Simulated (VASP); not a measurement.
**Ga15CuHN16 (a cell with a defect): single point with PBE**

System: Ga15CuHN16 (a cell with a defect).

```
CELL_PARAMETERS angstrom
6.43724 0.00000 0.00000
-3.21862 5.57482 0.00000
0.00000 0.00000 10.48707
ATOMIC_POSITIONS crystal
Ga 0.34041 0.16860 0.24178
Ga 0.16997 0.34575 0.50848
Ga 0.34211 0.16522 0.74799
Ga 0.16796 0.33441 0.99947
Ga 0.33235 0.66511 0.24981
Ga 0.16530 0.82299 0.50793
Ga 0.34081 0.66553 0.75498
Ga 0.16774 0.83362 0.99924
Ga 0.83315 0.16686 0.25103
Ga 0.84186 0.16210 0.75092
Ga 0.67016 0.33458 0.99940
Ga 0.83194 0.66635 0.24918
Ga 0.65827 0.83352 0.50456
Ga 0.83988 0.66578 0.75071
Ga 0.66824 0.83389 0.00080
N 0.27002 0.13471 0.42776
N 0.16662 0.33250 0.18924
N 0.33773 0.16847 0.93828
N 0.17623 0.33384 0.69293
N 0.33131 0.66713 0.43939
N 0.16553 0.83109 0.18889
N 0.33582 0.66735 0.94149
N 0.17368 0.83100 0.69226
N 0.83098 0.16145 0.44706
N 0.67147 0.33500 0.18892
N 0.83478 0.16636 0.93916
N 0.67905 0.33081 0.68548
N 0.82963 0.68051 0.44151
N 0.66660 0.83394 0.19085
N 0.83480 0.66629 0.93870
N 0.67159 0.82990 0.69155
Cu 0.72710 0.37165 0.49993
H 0.09137 0.04299 0.39607
```

```yaml
Program: VASP 6.6.1
Task: single point
Functional: PBE
Potentials_or_basis: VASP PAW PBE potentials, release 64 (Ga_d, N, Cu, H)
Cutoff: 520 eV
k_mesh: 1 × 1 × 1, shifted
Occupations: gaussian, width 0.01 eV
Spin: no spin polarisation
Dipole_correction: no
Charge: 1
Further_INCAR_settings: LREAL = Auto; ALGO = Normal; EDIFF = 1e-06; NBANDS = 166; ISYM = -1; NELECT = 286.0
```

* Largest force: 0.059 eV/Å

Forces in eV/Å, atoms in the order of the input:
```
Ga   0.010  0.005 -0.006
Ga  -0.015  0.006  0.003
Ga   0.000 -0.003 -0.011
Ga   0.001  0.006 -0.002
Ga  -0.001  0.003 -0.005
Ga   0.010  0.008  0.014
Ga  -0.003 -0.002 -0.001
Ga   0.003 -0.001  0.000
Ga  -0.004  0.000  0.006
Ga  -0.005 -0.001 -0.011
Ga  -0.001  0.003  0.000
Ga   0.000 -0.004 -0.001
Ga   0.011  0.004 -0.004
Ga  -0.002 -0.004 -0.003
Ga   0.000 -0.003 -0.005
N    0.024  0.022  0.010
N    0.001  0.003 -0.002
N    0.004 -0.001  0.008
N    0.001  0.000 -0.003
N   -0.003 -0.004  0.005
N    0.004 -0.001  0.000
N    0.001 -0.001  0.000
N    0.003  0.001 -0.010
N    0.043 -0.023 -0.010
N   -0.001  0.000  0.004
N   -0.004  0.000  0.006
N    0.002 -0.007  0.059
N   -0.017  0.053 -0.014
N    0.000 -0.002  0.003
N   -0.005 -0.001  0.004
N   -0.002  0.002  0.002
Cu  -0.022 -0.044 -0.020
H   -0.036 -0.015 -0.014
```

Levels at points of the mesh, in eV from the Fermi level:
```
           k point  band 139  band 140  band 141  band 142  band 143  band 144  band 145  band 146  band 147  band 148
(0.25, 0.25, 0.25)     -0.96     -0.79     -0.76     -0.67     -0.10      0.15      4.02      4.76      4.94      5.03
```

Run time: 8 min on 1 thread of Intel Xeon 8259CL, with other jobs on the host, peak memory 0.46 GiB.

Caveat: the cell carries a net charge on a neutralising background, which shifts energy and pressure; the cell is charged against a uniform background, so pressure and absolute levels hang on convention.
